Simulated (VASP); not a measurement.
# Ga4SnS3 (P-3m1) in VASP: further runs, part 2 of 2

VASP 6.6.1. The steps go on from the part before.

### Step 4. Single point, PBE

The input, INCAR:

```
SYSTEM = Ga4SnS3
PREC = Accurate
ENCUT = 500
EDIFF = 1E-6
ISMEAR = 0
SIGMA = 0.1
LREAL = .False.
LASPH = .True.
NELM = 120
ALGO = Normal
ISIF = 2
LWAVE = .False.
LCHARG = .True.
GGA = PE
LELF = .True.
LVHAR = .True.
NBANDS = 52
GGA_COMPAT = .False.
```

The input, KPOINTS:

```
regular mesh
0
Gamma
  12 12 4
  0 0 0
```

The input, POSCAR:

```
Ga4SnS3
1.0
    3.8446594478      0.0000000000      0.0000000000
   -1.9223297239      3.3295727507      0.0000000000
    0.0000000000      0.0000000000     13.8913921235
Ga Sn S
4 1 3
Direct
    0.6666666667      0.3333333333      0.6092627121
    0.3333333333      0.6666666667      0.3907372879
    0.6666666667      0.3333333333      0.2426591970
    0.3333333333      0.6666666667      0.7573408030
    0.0000000000      0.0000000000      0.0000000000
    0.0000000000      0.0000000000      0.5000000000
    0.3333333333      0.6666666667      0.1334921150
    0.6666666667      0.3333333333      0.8665078850
```

Potentials or basis: VASP PAW PBE potentials, release 64 (Ga_d, Sn_d, S).

Launch:

```
> cat potpaw_PBE.64/Ga_d/POTCAR potpaw_PBE.64/Sn_d/POTCAR potpaw_PBE.64/S/POTCAR > POTCAR
> mpirun -np 1 vasp_std > vasp.out
```

OUTCAR:

```text
SYSTEM = Ga4SnS3
   PREC = Accurate
   ENCUT = 500
   EDIFF = 1E-6
   ISMEAR = 0
   LREAL = .False.
   LASPH = .True.
   NELM = 120
   ISIF = 2
   GGA = PE

 ion  position               nearest neighbor table
   1  0.667  0.333  0.609-   6 2.69   6 2.69   6 2.69
   2  0.333  0.667  0.391-   6 2.69   6 2.69   6 2.69
   3  0.667  0.333  0.243-   7 2.69   7 2.69   7 2.69
   4  0.333  0.667  0.757-   8 2.69   8 2.69   8 2.69
   5  0.000  0.000  0.000-   7 2.89   8 2.89   8 2.89   7 2.89   8 2.89   7 2.89
   6  0.000  0.000  0.500-   1 2.69   2 2.69   1 2.69   2 2.69   1 2.69   2 2.69
   7  0.333  0.667  0.133-   3 2.69   3 2.69   3 2.69   5 2.89   5 2.89   5 2.89
   8  0.667  0.333  0.867-   4 2.69   4 2.69   4 2.69   5 2.89   5 2.89   5 2.89

  LATTYP: Found a hexagonal cell.
 ALAT       =     3.8446594478
 C/A-ratio  =     3.6131658245

  Lattice vectors:

 A1 = (   3.8446594478,   0.0000000000,   0.0000000000)
 A2 = (  -1.9223297239,   3.3295727507,   0.0000000000)
 A3 = (   0.0000000000,   0.0000000000,  13.8913921235)

Analysis of symmetry for initial positions (statically):
[... 193 lines left out ...]
  band No.  band energies     occupation
      1     -16.6543      2.00000
      2     -16.6543      2.00000
      3     -16.6344      2.00000
      4     -16.6156      2.00000
      5     -16.6156      2.00000
      6      -9.7070      2.00000
[... 1309 lines left out ...]
     51       9.2601      0.00000
     52       9.9304      0.00000

 [... further k-points ...]

------------------------ aborting loop because EDIFF is reached ----------------------------------------

  FORCE on cell =-STRESS in cart. coord.  units (eV):
  Direction    XX          YY          ZZ          XY          YZ          ZX
  --------------------------------------------------------------------------------------
  -------------------------------------------------------------------------------------
  Total        0.0011240      0.0011240      0.0281109     -0.0000000      0.0000000      0.0000000
  in kB        0.0101270      0.0101270      0.2532753     -0.0000000      0.0000000      0.0000000
  external PRESSURE =       0.0911764 kB  Pullay stress =       0.0000000 kB

 VOLUME and BASIS-vectors are now :
 -----------------------------------------------------------------------------
  energy-cutoff  :      500.00
  volume of cell :      177.82
      direct lattice vectors                 reciprocal lattice vectors
     3.844659448  0.000000000  0.000000000     0.260101061  0.150169417  0.000000000
    -1.922329724  3.329572751  0.000000000     0.000000000  0.300338835  0.000000000
     0.000000000  0.000000000 13.891392123     0.000000000  0.000000000  0.071987026

 POSITION                                       TOTAL-FORCE (eV/Angst)
 -----------------------------------------------------------------------------------
      1.92233      1.10986      8.46351        -0.000000      0.000000      0.007677
     -0.00000      2.21972      5.42788         0.000000     -0.000000     -0.007677
      1.92233      1.10986      3.37087        -0.000000     -0.000000      0.002192
     -0.00000      2.21972     10.52052         0.000000      0.000000     -0.002192
      0.00000      0.00000      0.00000         0.000000      0.000000      0.000000
      0.00000      0.00000      6.94570         0.000000      0.000000      0.000000
     -0.00000      2.21972      1.85439         0.000000     -0.000000     -0.002128
      1.92233      1.10986     12.03700        -0.000000      0.000000      0.002128
 -----------------------------------------------------------------------------------
    total drift:                               -0.000000      0.000000      0.000000

  FREE ENERGIE OF THE ION-ELECTRON SYSTEM (eV)
  ---------------------------------------------------
  free  energy   TOTEN  =       -29.8232382995 eV

  energy  without entropy=      -29.8132942095  energy(sigma->0) =      -29.81826625
```

stdout:

```text
POSCAR found type information on POSCAR GaSnS
 POSCAR found :  3 types and       8 ions
 scaLAPACK will be used
 LDA part: xc-table for (Slater+PW92), standard interpolation
 POSCAR, INCAR and KPOINTS ok, starting setup
 FFT: planning ... GRIDC
 FFT: planning ... GRID_SOFT
 FFT: planning ... GRID
 WAVECAR not read
 entering main loop
```

It took 14 min on 1 thread of Oxide Virtual Turin-like, shared host; peak memory 0.57 GiB.

What came out:

```
Free energy            : -29.8232 eV
Pressure               : 0.0 GPa
Largest force          : 0.008 eV/Å
Band gap on the k mesh : zero (bands 42 and 43 overlap by 1.32 eV)
```

Forces on the atoms (eV/Å):
```
Ga   0.000  0.000  0.008
Ga   0.000  0.000 -0.008
Ga   0.000  0.000  0.002
Ga   0.000  0.000 -0.002
Sn   0.000  0.000  0.000
S    0.000  0.000  0.000
S    0.000  0.000 -0.002
S    0.000  0.000  0.002
```

Levels at points of the mesh, in eV from the Fermi level:
| k point | band 39 | band 40 | band 41 | band 42 | band 43 | band 44 | band 45 | band 46 |
| --- | --- | --- | --- | --- | --- | --- | --- | --- |
| (0.00, 0.00, 0.00) | -2.42 | -2.22 | -0.01 | 0.19 | 1.81 | 2.36 | 2.49 | 2.49 |
| (0.50, 0.00, 0.00) | -3.10 | -2.82 | -1.80 | -1.72 | 0.48 | 0.66 | 1.43 | 1.60 |
| (0.00, 0.00, 0.50) | -2.40 | -1.20 | -0.88 | 0.78 | 1.33 | 2.42 | 2.42 | 3.17 |
| (0.50, 0.00, 0.50) | -3.14 | -3.07 | -1.47 | -0.75 | -0.54 | 0.20 | 1.44 | 1.81 |

Caveat: spin-orbit coupling is left out, which moves the levels of the heavy elements.

### Step 5. The runs side by side

| cell | k mesh | cutoff (eV) | smearing | gap on the mesh (eV) | pressure (GPa) | largest force (eV/Å) |
| --- | --- | --- | --- | --- | --- | --- |
| a = 3.582, b = 3.582, c = 36.958 Å, angles 90.0, 90.0, 120.0°, 16 atoms, atomic positions A | 12 × 12 × 1 | 520 | gaussian 0.1 eV | none | 0.0 | 0.01 |
| a = 3.872, b = 3.872, c = 13.879 Å, angles 90.0, 90.0, 120.0°, 8 atoms, atomic positions B | 4 × 4 × 1 | 500 | gaussian 0.15 eV | 0.35 | 0.2 | 0.07 |
| a = 3.845, b = 3.845, c = 13.891 Å, angles 90.0, 90.0, 120.0°, 8 atoms, atomic positions C | 12 × 12 × 4 | 500 | gaussian 0.1 eV | none | 0.0 | 0.01 |

Alike in all rows: task single point; level PBE; potentials or basis VASP PAW PBE potentials, release 64 (Ga_d, Sn_d, S); no spin polarisation.

Caveats: some runs use coarse meshes; spin-orbit coupling is left out, which moves the levels of the heavy elements; this functional lacks dispersion, which binds layers or chains, so the pressure and a relaxed spacing across them are unreliable (at least some runs).

Absolute energies hang on the potentials; compare differences alone.
